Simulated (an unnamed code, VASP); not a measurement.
# Two plane-wave programs on V

The input INCAR:

```
SYSTEM = V
ALGO     = Normal         ! electronic algorithm
EDIFF    = 1E-6           ! SCF threshold, eV
ENCUT    = 500            ! plane-wave cutoff, eV
GGA      = PE             ! functional
GGA_COMPAT= .False.      
ISIF     = 2              ! what is computed and relaxed
ISMEAR   = -1             ! smearing method
ISPIN    = 2              ! spin polarisation
LASPH    = .True.         ! aspherical terms in the spheres
LCHARG   = .False.        ! write CHGCAR
LDAU     = .True.         ! DFT+U
LDAUJ    = 0            
LDAUL    = 2              ! shell
LDAUPRINT= 1            
LDAUTYPE = 2            
LDAUU    = 4.3            ! U, eV
LMAXMIX  = 4              ! l up to which the mixer works
LORBIT   = 11             ! projections on sites
LREAL    = .False.        ! projectors in reciprocal space
LWAVE    = .False.        ! write WAVECAR
MAGMOM   = 0.8 0.8        ! initial moments
NBANDS   = 24             ! bands
NELM     = 200            ! most SCF steps
PREC     = Accurate       ! precision mode
SIGMA    = 0.1            ! smearing width, eV
```

File KPOINTS:

```
k-points
0
Gamma
  10 10 10
  0 0 0
```

POSCAR

```
V
1.0
    3.0240000000      0.0000000000      0.0000000000
    0.0000000000      3.0240000000      0.0000000000
    0.0000000000      0.0000000000      3.0240000000
V
2
Direct
    0.0000000000      0.0000000000      0.0000000000
    0.5000000000      0.5000000000      0.5000000000
```

Input for the unnamed code:

```yaml
crystal:
  lattice:
    - [3.024, 0.0, 0.0]
    - [0.0, 3.024, 0.0]
    - [0.0, 0.0, 3.024]
  atoms:
    - { symbol: V, position: [0.0, 0.0, 0.0], spin: 0.8 }
    - { symbol: V, position: [0.5, 0.5, 0.5], spin: 0.8 }
magnetization:
  spin_polarized: true
hamiltonian:
  xc: pbe
  pseudopotentials: { kind: paw }
  hubbard: { sites: [{ species: V, l: d, u_eff: 4.3 }] }
basis:
  ecutwfc: 420
kpoints:
  mp_grid: { grid: [10, 10, 10] }
scf:
  occupations: { method: fermi_dirac, width: 0.1 }
  lower_state_search: "off"
output:
  forces: true
  stress: true
```

Change from the starting cell: moments ++ scaled by 0.4, plain SCF.

Alike in both runs: task single point; functional PBE; k mesh 10 × 10 × 10; occupations fermi-dirac, width 0.1 eV; collinear spin; Hubbard terms V d U = 4.3 eV.

|  | VASP | unnamed code |
| --- | --- | --- |
| version | VASP 6.6.1 | unnamed code |
| potentials or method | VASP PAW PBE potentials, release 64 (V_sv) | PAW, plane waves, scalar-relativistic |
| plane-wave cutoff (eV) | 500 | 420 |
| valence electrons in the cell | 26 | 26 |

The unnamed code gave:

- pressure (GPa): 33.2
- net moment per atom (μB): 1.89
- size of the moment on the site where the two differ most (μB): 1.62

What did VASP give for the same quantities?

Pressure (GPa): 18.5; net moment per atom (μB): 1.16; size of the moment on the site where the two differ most (μB): 1.06.

The net moments are unlike, so the other rows may belong to different states. Site moments also hang on the region over which each program counts them. The programs project onto different local orbitals, so the same U acts differently, and such runs can settle in different states. The unnamed code's warnings: filled band counts differ across k points.
